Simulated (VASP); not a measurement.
Write the native input for VASP 6.6.1 that does the following.

| Property | Result |
| --- | --- |
| Task | single point |
| Functional | LDA |
| Potentials or basis | VASP PAW LDA potentials, release 64 (Zn, Se) |
| Cutoff | 400 eV |
| k mesh | 11 × 11 × 11 |
| Occupations | fermi-dirac, width 0.08 eV |
| Spin | no spin polarisation |
| Dipole correction | no |
| k mesh for the DOS | 17 × 17 × 17 |
| Occupations for the DOS | tetrahedron |
| Further INCAR settings | ALGO = Normal; EDIFF = 1e-06 |

The system is ZnSe (zincblende type).

```
Zn Se
1.0
     0.00000    2.78390    2.78390
     2.78390    0.00000    2.78390
     2.78390    2.78390    0.00000
Zn Se
1 1
Cartesian
  0.0000 0.0000 0.0000
  1.3920 1.3920 1.3920
```

The input as run:

POSCAR

```
ZnSe
1.0
    0.0000000000      2.7839022724      2.7839022724
    2.7839022724      0.0000000000      2.7839022724
    2.7839022724      2.7839022724      0.0000000000
Zn Se
1 1
Direct
    0.0000000000      0.0000000000      0.0000000000
    0.2500000000      0.2500000000      0.2500000000
```

INCAR.step1

```
SYSTEM = ZnSe
ALGO = Normal
EDIFF = 1E-6
ENCUT = 400
GGA = CA
GGA_COMPAT = .False.
ISIF = 2
ISMEAR = -1
LASPH = .True.
LCHARG = .True.
LORBIT = 11
LREAL = .False.
LWAVE = .False.
NBANDS = 16
NEDOS = 2001
NELM = 120
PREC = Accurate
SIGMA = 0.08
```

KPOINTS.step1

```
k-points
0
Gamma
  11 11 11
  0 0 0
```

INCAR.step2

```
SYSTEM = ZnSe
ALGO = Normal
EDIFF = 1E-6
ENCUT = 400
GGA = CA
GGA_COMPAT = .False.
ICHARG = 11
ISIF = 2
ISMEAR = -5
LASPH = .True.
LCHARG = .False.
LORBIT = 10
LREAL = .False.
LWAVE = .False.
NEDOS = 2001
NELM = 120
PREC = Accurate
SIGMA = 0.08
```

KPOINTS.step2

```
k-points
0
Gamma
  17 17 17
  0 0 0
```

Potentials or basis: VASP PAW LDA potentials, release 64 (Zn, Se).

Launch:

```bash
$ cat potpaw_LDA.64/Zn/POTCAR potpaw_LDA.64/Se/POTCAR > POTCAR
$ cp INCAR.step1 INCAR
$ cp KPOINTS.step1 KPOINTS
$ mpirun -np 1 vasp_std > vasp.out
$ cp INCAR.step2 INCAR
$ cp KPOINTS.step2 KPOINTS
$ mpirun -np 1 vasp_std > vasp.out
```

It gave:

```json
{"Valence electrons inside the program's atomic spheres": "Zn 10.85; Se 3.92"}
```

It took 2.8 min on 1 thread of Intel Xeon 8259CL, with other jobs on the host, peak memory 0.19 GiB.
